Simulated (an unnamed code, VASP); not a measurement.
One calculation of Ga2SiS, two programs

```
Ga Si S
1.0
     2.01695    1.16449    6.41420
    -2.01695    1.16449    6.41420
     0.00000   -2.32898    6.41420
Ga Si S
2 1 1
Cartesian
  0.0000 0.0000 1.0306
  0.0000 0.0000 10.9065
  0.0000 0.0000 17.8696
  0.0000 0.0000 8.4088
```

Alike in both runs: task single point; functional PBE; k mesh 6 × 6 × 6; occupations gaussian, width 0.1 eV; no spin polarisation.

|  | VASP | unnamed code |
| --- | --- | --- |
| version | VASP 6.6.1 | unnamed code |
| potentials or method | VASP PAW PBE potentials, release 64 (Ga_d, Si, S) | scalar-relativistic, plane waves, PAW |
| plane-wave cutoff (eV) | 500 | 420 |
| valence electrons in the cell | 36 | 36 |

VASP gave:

| Property | Result |
| --- | --- |
| gap on the k mesh at the Fermi level (eV) | none |
| pressure (GPa) | 0.0 |
| traceless stress, the component that is largest in VASP (GPa) | 0.28 |
| rms of the force components (eV/Å) | 0.089 |

Q: Which values does the unnamed code return?

A: gap on the k mesh at the Fermi level (eV): none; pressure (GPa): 0.0; traceless stress, the component that is largest in VASP (GPa): 0.27; rms of the force components (eV/Å): 0.084.

Atom by atom the forces differ by 0.006 eV/Å (rms over components). A gap of «none» marks a metal or a gap that the smearing closes.

Run times:

- unnamed code: 12 s of wall time on 1 thread of an Intel Xeon at 2.5 GHz (Skylake/Cascade Lake), started by `dft run input.yaml --threads 1 --pin off --max-ram 2560MiB --backend cpu --events-out ev --progress --plain --runs-dir out`.

Each time is that of a single run on a shared host, so it is rough. A run may also have computed things that aren't shown. The unnamed code was a development build.
